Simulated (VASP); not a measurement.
## P: single point with PBE

P:

```
P
1.0
     0.00000    1.97588    1.97588
     1.97588    0.00000    1.97588
     1.97588    1.97588    0.00000
P
1
Direct
  0.00000 0.00000 0.00000
```

This cell differs from its parent crystal: volume scaled by 1.06.

* Program: VASP 6.6.1
* Task: single point
* Functional: PBE
* Potentials or basis: VASP PAW PBE potentials, release 64 (P)
* Cutoff: 520 eV
* k mesh: 20 × 20 × 20
* Occupations: fermi-dirac, width 0.05 eV
* Spin: no spin polarisation
* Dipole correction: no
* Further INCAR settings: ALGO = Normal; EDIFF = 1e-07; NBANDS = 8

```json
{"Pressure": "-4.9 GPa"}
```

Levels at points of the mesh, in eV from the Fermi level:
| k point | band 1 | band 2 | band 3 | band 4 | band 5 | band 6 | band 7 |
| --- | --- | --- | --- | --- | --- | --- | --- |
| (0.00, 0.00, 0.00) | -15.74 | 6.25 | 6.25 | 6.25 | 11.30 | 11.30 | 11.30 |
| (0.50, 0.00, 0.00) | -10.31 | -7.56 | 4.43 | 4.43 | 10.24 | 10.41 | 10.41 |
| (0.50, 0.50, 0.00) | -7.89 | -6.31 | 0.62 | 0.62 | 4.57 | 4.96 | 22.26 |

Run time: 13 s on 1 thread of Intel(R) Xeon(R) Platinum 8375C CPU @ 2.90GHz (Ice Lake), on a shared host, peak memory 0.14 GiB.
